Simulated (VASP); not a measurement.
# Ru2S3 (P-6m2) in VASP: further runs

Runs on Ru2S3. Level: PBE. Tasks: single point, relaxation of cell and atoms.

Everything below comes from runs of VASP 6.6.1. Logs are shortened: lines on timing, memory, paths and dates and some standing lists are left out, and cuts for length are marked.

**1. The cell of the first run**

Symmetry: P-6m2, No. 187, hexagonal system. Conventional cell: a = 3.587 Å, b = 3.587 Å, c = 7.700 Å, α = 90.00°, β = 90.00°, γ = 120.00°. Within 3.1 Å of Ru (site symmetry 3m) lie 6 S at 2.32 to 2.50 Å and 1 Ru at 2.79 Å. S (site symmetry 3m) has 3 Ru at 2.32 Å and 4 S at 2.83 to 3.19 Å within 3.2 Å. Within 3.3 Å of S (site symmetry -6m2) lie 6 Ru at 2.50 Å and 6 S at 3.19 Å.

The cell was generated, and may not be a known phase.

**2. Single point, PBE, collinear spin, ferromagnetic start**

INCAR

```
SYSTEM = Ru2S3
PREC = Accurate ; ENCUT = 520
EDIFF = 1E-7 ; ISMEAR = 0
SIGMA = 0.15 ; LREAL = .False.
LASPH = .True. ; NELM = 150
ALGO = Normal ; ISIF = 2
LWAVE = .False. ; LCHARG = .False.
ISPIN = 2 ; MAGMOM = 1 1 0 0 0
LORBIT = 11 ; LMAXMIX = 4
GGA = PE ; NBANDS = 35
```

KPOINTS

```
regular mesh
0
Gamma
  4 4 2
  0 0 0
```

POSCAR

```
Ru2S3
1.0
    3.5866075799      0.0000000000      0.0000000000
   -1.7933037899      3.1060932776      0.0000000000
    0.0000000000      0.0000000000      7.6999984622
Ru S
2 3
Direct
    0.0000000000      0.0000000000      0.3189603958
    0.0000000000      0.0000000000      0.6810396042
    0.6666666667      0.3333333333      0.1840330452
    0.6666666667      0.3333333333      0.8159669548
    0.3333333333      0.6666666667      0.5000000000
```

Potentials or basis: VASP PAW PBE potentials, release 64 (Ru_pv, S).

Started as:

```console
$ cat potpaw_PBE.64/Ru_pv/POTCAR potpaw_PBE.64/S/POTCAR > POTCAR
$ mpirun -np 1 vasp_std > vasp.out
```

OUTCAR:

```text
SYSTEM = Ru2S3
   PREC = Accurate
   ENCUT = 520
   EDIFF = 1E-7
   ISMEAR = 0
   LREAL = .False.
   LASPH = .True.
   NELM = 150
   ISIF = 2
   ISPIN = 2
   LORBIT = 11
   GGA = PE

 ion  position               nearest neighbor table
   1  0.000  0.000  0.319-   3 2.32   3 2.32   3 2.32   5 2.50   5 2.50   5 2.50   2 2.79
   2  0.000  0.000  0.681-   4 2.32   4 2.32   4 2.32   5 2.50   5 2.50   5 2.50   1 2.79
   3  0.667  0.333  0.184-   1 2.32   1 2.32   1 2.32
   4  0.667  0.333  0.816-   2 2.32   2 2.32   2 2.32
   5  0.333  0.667  0.500-   1 2.50   2 2.50   1 2.50   2 2.50   1 2.50   2 2.50

  LATTYP: Found a hexagonal cell.
 ALAT       =     3.5866075799
 C/A-ratio  =     2.1468750876

  Lattice vectors:

 A1 = (   3.5866075799,   0.0000000000,   0.0000000000)
 A2 = (  -1.7933037899,   3.1060932776,   0.0000000000)
 A3 = (   0.0000000000,   0.0000000000,   7.6999984622)

Analysis of symmetry for initial positions (statically):
=====================================================================
 Subroutine PRICEL returns:
 Original cell was already a primitive cell.

 Routine SETGRP: Setting up the symmetry group for a
 hexagonal supercell.

 Subroutine GETGRP returns: Found 12 space group operations
 (whereof 12 operations were pure point group operations)
 out of a pool of 24 trial point group operations.

The static configuration has the point symmetry D_3h.

Analysis of symmetry for dynamics (positions and initial velocities):
=====================================================================
 Subroutine PRICEL returns:
 Original cell was already a primitive cell.

 Routine SETGRP: Setting up the symmetry group for a
 hexagonal supercell.

 Subroutine GETGRP returns: Found 12 space group operations
 (whereof 12 operations were pure point group operations)
 out of a pool of 24 trial point group operations.

The dynamic configuration has the point symmetry D_3h.

Analysis of structural, dynamic, and magnetic symmetry:
=====================================================================
 Subroutine PRICEL returns:
 Original cell was already a primitive cell.

 Routine SETGRP: Setting up the symmetry group for a
 hexagonal supercell.

 Subroutine GETGRP returns: Found 12 space group operations
 (whereof 12 operations were pure point group operations)
 out of a pool of 24 trial point group operations.

The overall configuration has the point symmetry D_3h.

 Subroutine INISYM returns: Found 12 space group operations
 (whereof 12 operations are pure point group operations),
 and found     1 'primitive' translations

----------------------------------------------------------------------------------------

                                     Primitive cell

  volume of cell :      85.7806

  direct lattice vectors                    reciprocal lattice vectors
     3.586607580  0.000000000  0.000000000     0.278815002  0.160973917  0.000000000
    -1.793303790  3.106093278  0.000000000     0.000000000  0.321947833  0.000000000
     0.000000000  0.000000000  7.699998462     0.000000000  0.000000000  0.129870156

  length of vectors
     3.586607580  3.586607580  7.699998462     0.321947833  0.321947833  0.129870156

  position of ions in fractional coordinates (direct lattice)
     0.000000000  0.000000000  0.318960396
     0.000000000  0.000000000  0.681039604
     0.666666667  0.333333333  0.184033045
     0.666666667  0.333333333  0.815966955
     0.333333333  0.666666667  0.500000000

  ion indices of the primitive-cell ions
   primitive index   ion index
                 1           1
                 2           2
                 3           3
                 4           4
                 5           5

----------------------------------------------------------------------------------------

 KPOINTS: regular mesh

Automatic generation of k-mesh.
 Grid dimensions read from file:
 generate k-points for:    4    4    2

 Generating k-lattice:

  Cartesian coordinates                     Fractional coordinates (reciprocal lattice)
     0.069703751  0.040243479  0.000000000     0.250000000  0.000000000  0.000000000
     0.000000000  0.080486958  0.000000000     0.000000000  0.250000000  0.000000000
     0.000000000  0.000000000  0.064935078     0.000000000  0.000000000  0.500000000

  Length of vectors
     0.080486958  0.080486958  0.064935078

  Shift w.r.t. Gamma in fractional coordinates (k-lattice)
     0.000000000  0.000000000  0.000000000

 Subroutine IBZKPT returns following result:
 ===========================================

 Found      8 irreducible k-points:

 Following reciprocal coordinates:
            Coordinates               Weight
  0.000000  0.000000  0.000000      1.000000
  0.250000 -0.000000  0.000000      6.000000
  0.500000 -0.000000  0.000000      3.000000
  0.250000  0.250000  0.000000      6.000000
  0.000000  0.000000  0.500000      1.000000
  0.250000 -0.000000  0.500000      6.000000
  0.500000 -0.000000  0.500000      3.000000
  0.250000  0.250000  0.500000      6.000000
   k-points           NKPTS =      8   k-points in BZ     NKDIM =      8   number of bands    NBANDS=     35
   number of dos      NEDOS =    301   number of ions     NIONS =      5
   total plane-waves  NPLWV =  47040
   dimension x,y,z NGX =    28 NGY =   28 NGZ =   60
   dimension x,y,z NGXF=    56 NGYF=   56 NGZF=  120
   ions per type =               2   3
   NGX,Y,Z   is equivalent  to a cutoff of  12.98, 12.98, 12.95 a.u.
   NGXF,Y,Z  is equivalent  to a cutoff of  25.96, 25.96, 25.91 a.u.
 SYSTEM =  Ru2S3
   PREC   = accura    normal or accurate (medium, high low for compatibility)
   ISTART =      0    job   : 0-new  1-cont  2-samecut
   ICHARG =      2    charge: 1-file 2-atom 10-const
   ISPIN  =      2    spin polarized calculation?
   LNONCOLLINEAR =      F non collinear calculations
   LSORBIT =      F    spin-orbit coupling
   LASPH  =      T    aspherical Exc in radial PAW
   ENCUT  =  520.0 eV  38.22 Ry    6.18 a.u.   6.67  6.67 14.32*2*pi/ulx,y,z
   NELM   =    150;   NELMIN=  2; NELMDL= -5     # of ELM steps
   EDIFF  = 0.1E-06   stopping-criterion for ELM
   LREAL  =      F    real-space projection
   EDIFFG = 0.1E-05   stopping-criterion for IOM
   NSW    =      0    number of steps for IOM
   IBRION =     -1    ionic relax: 0-MD 1-quasi-New 2-CG
   NFREE  =      0    steps in history (QN), initial steepest desc. (CG)
   ISIF   =      2    stress and relaxation
   ISYM   =      2    0-nonsym 1-usesym 2-fastsym
   POTIM  = 0.5000    time-step for ionic-motion
   TEBEG  =    0.0;   TEEND  =   0.0 temperature during run
   PSTRESS=    0.0 pullay stress
   NELECT =      46.0000    total number of electrons
   NUPDOWN=      -1.0000    fix difference up-down
   EMIN   =  10.00;   EMAX   =-10.00  energy-range for DOS
   EFERMI =   0.00;   METHOD = LEGACY
   ISMEAR =     0;   SIGMA  =   0.15  broadening in eV -4-tet -1-fermi 0-gaus
   EFERMI_NEDOS =   21; number of points for ismear=-14 and -15
   IALGO  =     38    algorithm
   IMIX   =      4    mixing-type and parameters
     AMIX     =   0.40;   BMIX     =  1.00
     AMIX_MAG =   1.60;   BMIX_MAG =  1.00
  volume/ion in A,a.u.               =      17.16       115.78
  Fermi-wavevector in a.u.,A,eV,Ry     =   1.330039  2.513410 24.068765  1.769004
  Thomas-Fermi vector in A             =   2.459156
   LORBIT       =     11    0 simple, 1 ext, 2 COOP (PROOUT), +10 PAW based schemes
   GGA     = PE    functional components
   LHFCALC =     F    Hartree Fock is set to
   AEXX    =    0.0000 exact exchange contribution
   IVDW    =     0    specifies the selected vdW correction
   LEPSILON=     F    determine dielectric tensor
   LRPA    =     F    only Hartree local field effects (RPA)
 spin polarized calculation
 Gauss-broadening in eV      SIGMA  =   0.15
  energy-cutoff  :      520.00
  volume of cell :       85.78
 maximum number of plane-waves:      2333
 NGX is ok and might be reduce to    28
   NGX = 13   NGY = 13   NGZ = 29

 number of electron      45.9999991 magnetization       0.0017381

 number of electron      45.9999991 magnetization      -0.0000204

 Free energy of the ion-electron system (eV)
  ---------------------------------------------------
  ext. energy  EPLUGINS =         0.00000000
  ---------------------------------------------------
  free energy    TOTEN  =       -32.08657565 eV

  energy without entropy =      -32.06759672  energy(sigma->0) =      -32.07708619

 E-fermi :   7.6620     XC(G=0): -11.0293

 val. band max:        7.6563077017   @ k =   0.2500   0.2500   0.0000
 cond. band min:       7.9272839182   @ k =   0.5000  -0.0000   0.0000
 fundamental gap:      0.2709762165
 Fermi energy:         7.6620300252

 spin component 1

 k-point     1 :       0.0000    0.0000    0.0000
  band No.  band energies     occupation
      1     -35.1635      1.00000
      2     -35.0023      1.00000
      3     -35.0023      1.00000
      4     -34.9807      1.00000
      5     -34.9807      1.00000
      6     -34.9606      1.00000
[... 293 lines left out ...]
     34      16.9902      0.00000
     35      17.1823      0.00000
 Fermi energy:         7.6620300252

 spin component 2

 k-point     1 :       0.0000    0.0000    0.0000
  band No.  band energies     occupation
      1     -35.1635      1.00000
      2     -35.0023      1.00000
      3     -35.0023      1.00000
      4     -34.9807      1.00000
      5     -34.9807      1.00000
      6     -34.9606      1.00000
[... 293 lines left out ...]
     34      16.9902      0.00000
     35      17.1823      0.00000

------------------------ aborting loop because EDIFF is reached ----------------------------------------

  FORCE on cell =-STRESS in cart. coord.  units (eV):
  Direction    XX          YY          ZZ          XY          YZ          ZX
  --------------------------------------------------------------------------------------
  -------------------------------------------------------------------------------------
  Total       -0.1054312     -0.1054312     -0.0324214     -0.0000000      0.0000000      0.0000000
  in kB       -1.9692032     -1.9692032     -0.6055554     -0.0000000      0.0000000      0.0000000
  external PRESSURE =      -1.5146540 kB  Pullay stress =       0.0000000 kB

 VOLUME and BASIS-vectors are now :
 -----------------------------------------------------------------------------
  energy-cutoff  :      520.00
  volume of cell :       85.78
      direct lattice vectors                 reciprocal lattice vectors
     3.586607580  0.000000000  0.000000000     0.278815002  0.160973917  0.000000000
    -1.793303790  3.106093278  0.000000000     0.000000000  0.321947833  0.000000000
     0.000000000  0.000000000  7.699998462     0.000000000  0.000000000  0.129870156

 POSITION                                       TOTAL-FORCE (eV/Angst)
 -----------------------------------------------------------------------------------
      0.00000      0.00000      2.45599        -0.000000     -0.000000      0.001059
      0.00000      0.00000      5.24400        -0.000000      0.000000     -0.001059
      1.79330      1.03536      1.41705        -0.000000      0.000000      0.010283
      1.79330      1.03536      6.28294         0.000000     -0.000000     -0.010283
     -0.00000      2.07073      3.85000         0.000000     -0.000000      0.000000
 -----------------------------------------------------------------------------------
    total drift:                               -0.000000      0.000000      0.000000

  FREE ENERGIE OF THE ION-ELECTRON SYSTEM (eV)
  ---------------------------------------------------
  free  energy   TOTEN  =       -32.0865756536 eV

  energy  without entropy=      -32.0675967232  energy(sigma->0) =      -32.07708619

 total charge

# of ion       s       p       d       tot
------------------------------------------
    1        0.326   6.247   6.091  12.664
    2        0.326   6.247   6.091  12.664
    3        1.349   2.293   0.000   3.642
    4        1.349   2.293   0.000   3.642
    5        1.322   2.346   0.000   3.669
--------------------------------------------------
tot          4.673  19.427  12.181  36.281

 magnetization (x)

# of ion       s       p       d       tot
------------------------------------------
    1       -0.000  -0.000   0.000   0.000
    2       -0.000  -0.000   0.000   0.000
    3        0.000  -0.000   0.000   0.000
    4        0.000  -0.000   0.000   0.000
    5        0.000   0.000   0.000   0.000
--------------------------------------------------
tot          0.000   0.000   0.000   0.000
```

Wall time 69 s (1 thread of Intel Xeon Platinum 8259CL at 2.50GHz (Skylake/Cascade Lake), shared host); peak memory 0.25 GiB.

What came out:

```
Free energy                                           : -32.0866 eV
Pressure                                              : -0.2 GPa
Largest force                                         : 0.010 eV/Å
Band gap on the k mesh                                : zero (filled and empty bands overlap)
Net moment                                            : 0.00 μB per cell
Valence electrons inside the program's atomic spheres : Ru 12.66; S 3.64, 3.67 (each value once)
```

Forces on the atoms (eV/Å):
```
Ru   0.000  0.000  0.001
Ru   0.000  0.000 -0.001
S    0.000  0.000  0.010
S    0.000  0.000 -0.010
S    0.000  0.000  0.000
```

Levels at points of the mesh, in eV from the Fermi level:
Spin up:
| k point | band 20 | band 21 | band 22 | band 23 | band 24 | band 25 | band 26 | band 27 |
| --- | --- | --- | --- | --- | --- | --- | --- | --- |
| (0.00, 0.00, 0.00) | -1.62 | -1.29 | -1.29 | -0.94 | 1.89 | 2.34 | 2.34 | 3.43 |
| (0.50, 0.00, 0.00) | -1.11 | -1.06 | -0.81 | -0.56 | 0.27 | 1.05 | 1.53 | 3.10 |
| (0.00, 0.00, 0.50) | -1.40 | -1.33 | -1.33 | -0.26 | 0.73 | 1.81 | 1.81 | 3.85 |
| (0.50, 0.00, 0.50) | -1.09 | -0.97 | -0.84 | -0.59 | -0.33 | 0.82 | 1.83 | 2.87 |
Spin down:
```tsv
k point	band 19	band 20	band 21	band 22	band 23	band 24	band 25	band 26	band 27	band 28
(0.00, 0.00, 0.00)	-1.62	-1.62	-1.29	-1.29	-0.94	1.89	2.34	2.34	3.43	3.43
(0.50, 0.00, 0.00)	-2.23	-1.11	-1.06	-0.81	-0.56	0.27	1.05	1.53	3.10	3.15
(0.00, 0.00, 0.50)	-1.40	-1.40	-1.33	-1.33	-0.26	0.73	1.81	1.81	3.85	3.85
(0.50, 0.00, 0.50)	-1.26	-1.09	-0.97	-0.84	-0.59	-0.33	0.82	1.83	2.87	3.56
```

Caveat: the k points lie up to 0.51 Å⁻¹ apart, too coarse for converged energies and pressures of a metal.

**3. Single point, PBE**

This run uses another cell than the first one, of 16.36 Å³/atom.

INCAR

```
PREC = Accurate
ENCUT = 520
EDIFF = 1E-6
ISMEAR = 0
SIGMA = 0.1
LREAL = F
LASPH = T
NELM = 80
ALGO = Normal
ISIF = 2
LWAVE = F
LCHARG = F
GGA = PE
NBANDS = 31
```

KPOINTS

```
Automatic mesh
0
Gamma
  12 12 4
```

POSCAR

```
Ru2S3
1.0
    3.5638840748      0.0000000000      0.0000000000
   -1.7819420374      3.0864141449      0.0000000000
    0.0000000000      0.0000000000      7.4372655043
Ru S
2 3
Direct
    0.0000000000      0.0000000000      0.2979104680
    0.0000000000      0.0000000000      0.7020895320
    0.6666666667      0.3333333333      0.1660512455
    0.6666666667      0.3333333333      0.8339487545
    0.3333333333      0.6666666667      0.5000000000
```

Potentials or basis: VASP PAW PBE potentials, release 64 (Ru_pv, S).

Started as:

```console
$ cat potpaw_PBE.64/Ru_pv/POTCAR potpaw_PBE.64/S/POTCAR > POTCAR
$ mpirun -np 1 vasp_std > vasp.out
```

Run time: 2.4 min. Hardware: 1 thread of Intel Xeon Platinum 8259CL at 2.50GHz (Skylake/Cascade Lake), shared host; peak memory 0.27 GiB.

The run converged. Its results:

```yaml
Free_energy: -32.0588 eV
Pressure: -0.1 GPa
Largest_force: 0.017 eV/Å
Band_gap_on_the_k_mesh: zero (bands 23 and 24 overlap by 0.46 eV)
```

Forces on the atoms (eV/Å):
```
Ru   0.000  0.000  0.005
Ru   0.000  0.000 -0.005
S    0.000  0.000  0.017
S    0.000  0.000 -0.017
S    0.000  0.000  0.000
```

Stress tensor (GPa, compression positive):
```
-0.18  0.00  0.00
 0.00 -0.18  0.00
 0.00  0.00 -0.08
```

Levels at points of the mesh, in eV from the Fermi level:
| k point | band 21 | band 22 | band 23 | band 24 | band 25 | band 26 |
| --- | --- | --- | --- | --- | --- | --- |
| (0.00, 0.00, 0.00) | -1.38 | -1.38 | -1.11 | 2.36 | 2.66 | 2.66 |
| (0.50, 0.00, 0.00) | -0.94 | -0.85 | -0.61 | 0.96 | 1.01 | 1.22 |
| (0.00, 0.00, 0.50) | -1.27 | -1.27 | 0.32 | 0.50 | 1.55 | 1.55 |
| (0.50, 0.00, 0.50) | -0.96 | -0.90 | -0.72 | 0.46 | 0.57 | 1.67 |

**4. Single point, PBE**

INCAR

```
PREC = Accurate
ENCUT = 520
EDIFF = 1E-6
ISMEAR = 0
SIGMA = 0.2
LREAL = False
LASPH = True
NELM = 100
ALGO = Normal
ISIF = 2
LWAVE = False
LCHARG = True
GGA = PE
LELF = True
LVHAR = True
NBANDS = 57
```

KPOINTS

```
Automatic mesh
0
Gamma
  6 4 4
```

POSCAR

```
Ru2S3
1.0
    1.7819420374     -3.0864141449      0.0000000000
   -5.3458261122     -3.0864141448      0.0000000000
    0.0000000000      0.0000000000     -7.4372655043
Ru S
4 6
Direct
    0.5000000000      0.5000000000      0.7020895320
    0.0000000000      0.0000000000      0.7020895320
    0.5000000000      0.5000000000      0.2979104680
    0.0000000000      0.0000000000      0.2979104680
    0.0000000000      0.6666666667      0.8339487545
    0.5000000000      0.1666666667      0.8339487545
    0.0000000000      0.6666666667      0.1660512455
    0.5000000000      0.1666666667      0.1660512455
    0.5000000000      0.8333333333      0.5000000000
    1.0000000000      0.3333333333      0.5000000000
```

Started as:

```console
$ cat potpaw_PBE.64/Ru_pv/POTCAR potpaw_PBE.64/S/POTCAR > POTCAR
$ mpirun -np 1 vasp_std > vasp.out
```

Wall time 5.9 min (1 thread of Intel Xeon Platinum 8259CL at 2.50GHz (Skylake/Cascade Lake), shared host); peak memory 0.39 GiB.

It converged, with:

```
Free energy            : -64.1277 eV
Pressure               : -0.1 GPa
Largest force          : 0.023 eV/Å
Band gap on the k mesh : zero (bands 46 and 47 overlap by 0.46 eV)
```

Forces in eV/Å, atoms in the order of the input:
```
Ru   0.005  0.003  0.022
Ru   0.005  0.003  0.022
Ru   0.005  0.003 -0.022
Ru   0.005  0.003 -0.022
S   -0.002 -0.001  0.005
S   -0.002 -0.001  0.005
S   -0.002 -0.001 -0.005
S   -0.002 -0.001 -0.005
S   -0.006 -0.003  0.000
S   -0.006 -0.003  0.000
```

Stress tensor (GPa, compression positive):
```
-0.15  0.00  0.00
 0.00 -0.15  0.00
 0.00  0.00 -0.01
```

Levels at points of the mesh, in eV from the Fermi level:
| k point | band 43 | band 44 | band 45 | band 46 | band 47 | band 48 | band 49 | band 50 |
| --- | --- | --- | --- | --- | --- | --- | --- | --- |
| (0.00, 0.00, 0.00) | -1.11 | -1.00 | -0.91 | -0.67 | 0.89 | 0.94 | 1.16 | 2.30 |
| (0.50, 0.00, 0.00) | -0.73 | -0.73 | -0.43 | -0.43 | 0.16 | 0.16 | 1.04 | 1.04 |
| (0.00, 0.50, 0.00) | -0.53 | -0.53 | -0.49 | -0.49 | 1.16 | 1.16 | 1.26 | 1.26 |
| (0.50, 0.50, 0.00) | -0.91 | -0.91 | -0.67 | -0.67 | 0.90 | 0.90 | 0.94 | 0.94 |
| (0.00, 0.00, 0.50) | -1.03 | -0.96 | -0.78 | 0.26 | 0.40 | 0.43 | 0.50 | 1.49 |
| (0.50, 0.00, 0.50) | -0.88 | -0.88 | -0.88 | -0.88 | 0.81 | 0.81 | 0.89 | 0.89 |
| (0.00, 0.50, 0.50) | -0.48 | -0.48 | -0.17 | -0.17 | 1.07 | 1.07 | 1.32 | 1.32 |
| (0.50, 0.50, 0.50) | -0.97 | -0.97 | -0.78 | -0.78 | 0.40 | 0.40 | 0.50 | 0.50 |

(Continued in part 2 of 2.)

The gap in the log of VASP goes by the Fermi energy; the results here count the filled bands.